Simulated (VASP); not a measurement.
# SiGe3 (Imm2) in VASP: single point with r2SCAN

Aim: the single point of SiGe3 with r2SCAN.

Program: VASP 6.6.1. These are calculated values, not measurements. Logs are shortened: lines on timing, memory, paths and dates and some standing lists are left out, and cuts for length are marked.

**1. The cell of the first run**

It takes space group Imm2 (No. 44, orthorhombic). Conventional cell: a = 2.540 Å, b = 8.632 Å, c = 4.400 Å, α = 90.00°, β = 90.00°, γ = 90.00°. Within 3.4 Å of Ge (site symmetry m) lie 9 Ge at 2.54 to 2.61 Å and 3 Si at 2.61 Å. Within 3.4 Å of Ge (site symmetry mm2) lie 8 Ge at 2.54 to 2.61 Å and 4 Si at 2.54 Å. Within 3.4 Å of Si (site symmetry mm2) lie 10 Ge at 2.54 to 2.61 Å and 2 Si at 2.54 Å.

**2. Single point, r2SCAN**

POSCAR reads:

```
SiGe3
1.0
   -1.2702077000      2.2000642700      0.0000000000
   -3.8106231000     -2.2000642700      0.0000000000
    2.5404154000      0.0000000000      4.3157957200
Ge Si
3 1
Direct
    0.6250000100      0.9583333400      0.2500000000
    0.1250000100      0.4583333400      0.2500000000
    0.8750000000      0.5416666600      0.7500000000
    0.3750000000      0.0416666600      0.7500000000
```

INCAR.step1 reads:

```
ALGO = Normal ; EDIFF = 1E-5
ENCUT = 550 ; GGA = PE
GGA_COMPAT = F ; ISMEAR = 0
LASPH = T ; LCHARG = F
LREAL = F ; LWAVE = T
NBANDS = 31 ; NELM = 120
PREC = Accurate ; SIGMA = 0.1
```

INCAR.step2 reads:

```
ALGO = Normal ; EDIFF = 1E-6
ENCUT = 550 ; GGA_COMPAT = F
ISIF = 2 ; ISMEAR = 0
ISTART = 1 ; LASPH = T
LCHARG = F ; LMIXTAU = T
LREAL = F ; LWAVE = F
METAGGA = R2SCAN ; NBANDS = 31
NELM = 120 ; PREC = Accurate
SIGMA = 0.1
```

KPOINTS reads:

```
k-points
0
Gamma
  8 8 8
```

Potentials or basis: VASP PAW PBE potentials, release 64 (Ge_d, Si).

Run with:

```
$ cat potpaw_PBE.64/Ge_d/POTCAR potpaw_PBE.64/Si/POTCAR > POTCAR
$ cp INCAR.step1 INCAR
$ mpirun -np 1 vasp_std > vasp.out
$ cp INCAR.step2 INCAR
$ mpirun -np 1 vasp_std > vasp.out
```

OUTCAR:

```text
EDIFF = 1E-6
   ENCUT = 550
   ISIF = 2
   ISMEAR = 0
   ISTART = 1
   LASPH = T
   LREAL = F
   METAGGA = R2SCAN
   NELM = 120
   PREC = Accurate

 ion  position               nearest neighbor table
   1  0.625  0.958  0.250-   2 2.54   2 2.54   2 2.54   2 2.54   4 2.61   3 2.61   4 2.61   3 2.61
                             3 2.61   4 2.61
   2  0.125  0.458  0.250-   1 2.54   1 2.54   1 2.54   1 2.54   3 2.61   4 2.61   4 2.61   3 2.61
                             4 2.61   3 2.61
   3  0.875  0.542  0.750-   4 2.54   4 2.54   4 2.54   4 2.54   2 2.61   1 2.61   2 2.61   1 2.61
                             2 2.61   1 2.61
   4  0.375  0.042  0.750-   3 2.54   3 2.54   3 2.54   3 2.54   1 2.61   2 2.61   1 2.61   2 2.61
                             1 2.61   2 2.61

  LATTYP: Found a body centered orthorhombic cell.
 ALAT       =     2.5404153978
 B/A-ratio  =     1.7320508086
 C/A-ratio  =     3.3977086769

  Lattice vectors:

 A1 = (  -2.5404154000,   0.0000000000,  -4.3157957200)
 A2 = (   2.5404154000,   0.0000000000,  -4.3157957200)
 A3 = (  -1.2702077000,  -2.2000642700,   4.3157957200)

Analysis of symmetry for initial positions (statically):
=====================================================================
 Subroutine PRICEL returns:
 Original cell was already a primitive cell.

 Routine SETGRP: Setting up the symmetry group for a
 body centered orthorhombic supercell.

 Subroutine GETGRP returns: Found  4 space group operations
 (whereof  2 operations were pure point group operations)
 out of a pool of  8 trial point group operations.

The static configuration has the point symmetry C_1h.
 The point group associated with its full space group is C_2v.

Analysis of symmetry for dynamics (positions and initial velocities):
=====================================================================
 Subroutine PRICEL returns:
 Original cell was already a primitive cell.

 Routine SETGRP: Setting up the symmetry group for a
 body centered orthorhombic supercell.

 Subroutine GETGRP returns: Found  4 space group operations
 (whereof  2 operations were pure point group operations)
 out of a pool of  8 trial point group operations.

The dynamic configuration has the point symmetry C_1h.
 The point group associated with its full space group is C_2v.

 Subroutine INISYM returns: Found  4 space group operations
 (whereof  2 operations are pure point group operations),
 and found     1 'primitive' translations

----------------------------------------------------------------------------------------

                                     Primitive cell

  volume of cell :      48.2426

  direct lattice vectors                    reciprocal lattice vectors
    -1.270207700  2.200064270  0.000000000    -0.196818205  0.340899132  0.115853491
    -3.810623100 -2.200064270  0.000000000    -0.196818205 -0.113633044  0.115853491
     2.540415400  0.000000000  4.315795720     0.000000000  0.000000000  0.231706982

  length of vectors
     2.540415398  4.400128544  5.007973952     0.410331153  0.255091956  0.231706982

  position of ions in fractional coordinates (direct lattice)
     0.625000010  0.958333340  0.250000000
     0.125000010  0.458333340  0.250000000
     0.875000000  0.541666660  0.750000000
     0.375000000  0.041666660  0.750000000

  ion indices of the primitive-cell ions
   primitive index   ion index
                 1           1
                 2           2
                 3           3
                 4           4

----------------------------------------------------------------------------------------

 KPOINTS: k-points

Automatic generation of k-mesh.
 Grid dimensions read from file:
 generate k-points for:    8    8    8

 Generating k-lattice:

  Cartesian coordinates                     Fractional coordinates (reciprocal lattice)
    -0.024602276  0.042612392  0.014481686     0.125000000  0.000000000  0.000000000
    -0.024602276 -0.014204131  0.014481686    -0.000000000  0.125000000  0.000000000
     0.000000000  0.000000000  0.028963373     0.000000000  0.000000000  0.125000000

  Length of vectors
     0.051291394  0.031886494  0.028963373

  Shift w.r.t. Gamma in fractional coordinates (k-lattice)
     0.000000000  0.000000000  0.000000000

 Subroutine IBZKPT returns following result:
 ===========================================

 Found     95 irreducible k-points:

 Following reciprocal coordinates:
            Coordinates               Weight
  0.000000  0.000000  0.000000      1.000000
  0.125000  0.000000  0.000000      4.000000
  0.250000  0.000000  0.000000      4.000000
  0.375000 -0.000000  0.000000      4.000000
  0.500000  0.000000  0.000000      2.000000
  0.000000  0.125000  0.000000      4.000000
[... 16 lines left out ...]
  0.125000  0.375000  0.000000      8.000000
  0.250000  0.375000  0.000000      8.000000
 [... further k-points ...]
   k-points           NKPTS =     95   k-points in BZ     NKDIM =     95   number of bands    NBANDS=     31
   number of dos      NEDOS =    301   number of ions     NIONS =      4
   total plane-waves  NPLWV =  28800
   dimension x,y,z NGX =    20 NGY =   36 NGZ =   40
   dimension x,y,z NGXF=    40 NGYF=   72 NGZF=   80
   ions per type =               3   1
   NGX,Y,Z   is equivalent  to a cutoff of  13.09, 13.60, 13.28 a.u.
   NGXF,Y,Z  is equivalent  to a cutoff of  26.18, 27.20, 26.56 a.u.
 SYSTEM =  unknown system
   PREC   = accura    normal or accurate (medium, high low for compatibility)
   ISTART =      1    job   : 0-new  1-cont  2-samecut
   ICHARG =      0    charge: 1-file 2-atom 10-const
   ISPIN  =      1    spin polarized calculation?
   LNONCOLLINEAR =      F non collinear calculations
   LSORBIT =      F    spin-orbit coupling
   LASPH  =      T    aspherical Exc in radial PAW
   ENCUT  =  550.0 eV  40.42 Ry    6.36 a.u.   4.86  8.41  9.58*2*pi/ulx,y,z
   NELM   =    120;   NELMIN=  2; NELMDL=  0     # of ELM steps
   EDIFF  = 0.1E-05   stopping-criterion for ELM
   LREAL  =      F    real-space projection
   EDIFFG = 0.1E-04   stopping-criterion for IOM
   NSW    =      0    number of steps for IOM
   IBRION =     -1    ionic relax: 0-MD 1-quasi-New 2-CG
   NFREE  =      0    steps in history (QN), initial steepest desc. (CG)
   ISIF   =      2    stress and relaxation
   ISYM   =      2    0-nonsym 1-usesym 2-fastsym
   POTIM  = 0.5000    time-step for ionic-motion
   TEBEG  =    0.0;   TEEND  =   0.0 temperature during run
   PSTRESS=    0.0 pullay stress
   NELECT =      46.0000    total number of electrons
   NUPDOWN=      -1.0000    fix difference up-down
   EMIN   =  10.00;   EMAX   =-10.00  energy-range for DOS
   EFERMI =   0.00;   METHOD = LEGACY
   ISMEAR =     0;   SIGMA  =   0.10  broadening in eV -4-tet -1-fermi 0-gaus
   EFERMI_NEDOS =   21; number of points for ismear=-14 and -15
   IALGO  =     38    algorithm
   IMIX   =      4    mixing-type and parameters
     AMIX     =   0.40;   BMIX     =  1.00
     AMIX_MAG =   1.60;   BMIX_MAG =  1.00
  volume/ion in A,a.u.               =      12.06        81.39
  Fermi-wavevector in a.u.,A,eV,Ry     =   1.611327  3.044967 35.325838  2.596376
  Thomas-Fermi vector in A             =   2.706735
   LORBIT       =      0    0 simple, 1 ext, 2 COOP (PROOUT), +10 PAW based schemes
   METAGGA = R2SCAN    functional components
   LHFCALC =     F    Hartree Fock is set to
   AEXX    =    0.0000 exact exchange contribution
   IVDW    =     0    specifies the selected vdW correction
   LEPSILON=     F    determine dielectric tensor
   LRPA    =     F    only Hartree local field effects (RPA)
 non-spin polarized calculation
 Gauss-broadening in eV      SIGMA  =   0.10
  energy-cutoff  :      550.00
  volume of cell :       48.24
 maximum number of plane-waves:      1433
   NGX =  9   NGY = 17   NGZ = 19

 number of electron      46.0000032 magnetization

 Free energy of the ion-electron system (eV)
  ---------------------------------------------------
  ext. energy  EPLUGINS =         0.00000000
  ---------------------------------------------------
  free energy    TOTEN  =       -44.46693005 eV

  energy without entropy =      -44.46029511  energy(sigma->0) =      -44.46361258

 E-fermi :  12.9562     XC(G=0): -14.6929

 val. band max:       12.9364420738   @ k =   0.2500   0.0000   0.1250
 cond. band min:      12.9883423054   @ k =   0.0000   0.1250   0.2500
 fundamental gap:      0.0519002316
 Fermi energy:        12.9561858001

 k-point     1 :       0.0000    0.0000    0.0000
  band No.  band energies     occupation
      1     -13.4921      2.00000
      2     -13.4321      2.00000
      3     -13.3867      2.00000
      4     -13.3706      2.00000
      5     -13.3046      2.00000
      6     -13.3011      2.00000
[... 23 lines left out ...]
     30      24.3895      0.00000
     31      24.3963      0.00000

 k-point     2 :       0.1250    0.0000    0.0000
  band No.  band energies     occupation
      1     -13.4372      2.00000
      2     -13.4076      2.00000
      3     -13.3616      2.00000
      4     -13.3303      2.00000
      5     -13.3145      2.00000
      6     -13.2825      2.00000
[... 23 lines left out ...]
     30      24.2858      0.00000
     31      25.3368      0.00000

 k-point     3 :       0.2500    0.0000    0.0000
  band No.  band energies     occupation
      1     -13.3855      2.00000
      2     -13.3366      2.00000
      3     -13.3275      2.00000
      4     -13.3085      2.00000
      5     -13.2712      2.00000
      6     -13.2561      2.00000
[... 23 lines left out ...]
     30      22.7295      0.00000
     31      23.7891      0.00000

 k-point     4 :       0.3750   -0.0000    0.0000
  band No.  band energies     occupation
      1     -13.3914      2.00000
      2     -13.3482      2.00000
      3     -13.3214      2.00000
      4     -13.3093      2.00000
      5     -13.2930      2.00000
      6     -13.2340      2.00000
[... 635 lines left out ...]
     30      22.2935      0.00000
     31      22.9662      0.00000

 k-point    23 :       0.1250    0.3750    0.0000
  band No.  band energies     occupation
      1     -13.4249      2.00000
      2     -13.3636      2.00000
      3     -13.3377      2.00000
      4     -13.3207      2.00000
      5     -13.3006      2.00000
      6     -13.2511      2.00000
[... 23 lines left out ...]
     30      21.5456      0.00000
     31      22.0976      0.00000

 k-point    24 :       0.2500    0.3750    0.0000
  band No.  band energies     occupation
      1     -13.4234      2.00000
      2     -13.3847      2.00000
      3     -13.3391      2.00000
      4     -13.2954      2.00000
      5     -13.2661      2.00000
      6     -13.2538      2.00000
[... 23 lines left out ...]
     30      20.8310      0.00000
     31      21.1948      0.00000

 [... further k-points ...]

------------------------ aborting loop because EDIFF is reached ----------------------------------------

  FORCE on cell =-STRESS in cart. coord.  units (eV):
  Direction    XX          YY          ZZ          XY          YZ          ZX
  --------------------------------------------------------------------------------------
  -------------------------------------------------------------------------------------
  Total       19.7254807     19.4191723     20.1148180      0.2652708      0.0000000     -0.0000000
  in kB      655.0993938    644.9266420    668.0296061      8.8098602      0.0000000     -0.0000000
  external PRESSURE =     656.0185473 kB  Pullay stress =       0.0000000 kB

 VOLUME and BASIS-vectors are now :
 -----------------------------------------------------------------------------
  energy-cutoff  :      550.00
  volume of cell :       48.24
      direct lattice vectors                 reciprocal lattice vectors
    -1.270207700  2.200064270  0.000000000    -0.196818205  0.340899132  0.115853491
    -3.810623100 -2.200064270  0.000000000    -0.196818205 -0.113633044  0.115853491
     2.540415400  0.000000000  4.315795720     0.000000000  0.000000000  0.231706982

 POSITION                                       TOTAL-FORCE (eV/Angst)
 -----------------------------------------------------------------------------------
     -3.81062     -0.73335      1.07895         0.011000      0.006351      0.405135
     -1.27021     -0.73335      1.07895         0.011000      0.006351     -0.405135
     -1.27021      0.73335      3.23685        -0.038970     -0.022500      0.000000
      1.27021      0.73335      3.23685         0.016971      0.009798      0.000000
 -----------------------------------------------------------------------------------
    total drift:                               -0.000600     -0.000373      0.000025

  FREE ENERGIE OF THE ION-ELECTRON SYSTEM (eV)
  ---------------------------------------------------
  free  energy   TOTEN  =       -44.4669300450 eV

  energy  without entropy=      -44.4602951132  energy(sigma->0) =      -44.46361258
```

It took 13 min on 1 thread of Oxide Virtual Turin-like, shared host; peak memory 0.22 GiB.

Results:

| Property | Result |
| --- | --- |
| Free energy | -44.4669 eV |
| Pressure | 65.6 GPa |
| Largest force | 0.405 eV/Å |
| Band gap on the k mesh | zero (bands 23 and 24 overlap by 9.97 eV) |

Forces in eV/Å, atoms in the order of the input:
```
Ge   0.011  0.006  0.405
Ge   0.011  0.006 -0.405
Ge  -0.039 -0.022  0.000
Si   0.017  0.010  0.000
```

Stress tensor (GPa, compression positive):
```
65.51  0.88  0.00
 0.88 64.49  0.00
 0.00  0.00 66.80
```

Levels at points of the mesh, in eV from the Fermi level:
| k point | band 20 | band 21 | band 22 | band 23 | band 24 | band 25 | band 26 | band 27 |
| --- | --- | --- | --- | --- | --- | --- | --- | --- |
| (0.00, 0.00, 0.00) | -8.55 | -7.84 | -7.27 | 6.27 | 6.43 | 6.77 | 7.10 | 8.12 |
| (0.50, 0.00, 0.00) | -4.05 | -3.73 | -3.36 | -3.07 | -0.21 | -0.07 | 0.25 | 0.44 |
| (0.00, 0.50, 0.00) | -3.24 | -3.05 | 0.32 | 0.58 | 4.40 | 4.85 | 6.75 | 6.96 |
| (0.50, 0.50, 0.00) | -7.84 | -7.34 | -2.77 | -2.41 | -1.71 | 0.06 | 4.17 | 6.28 |
| (0.00, 0.00, 0.50) | -2.78 | -2.41 | -1.74 | 0.07 | 0.46 | 0.79 | 4.18 | 7.92 |

Caveat: the cell stands under pressure; the PAW data sets were made with another functional, which shifts forces and pressure a little.

The gap in the log of VASP goes by the Fermi energy; the results here count the filled bands.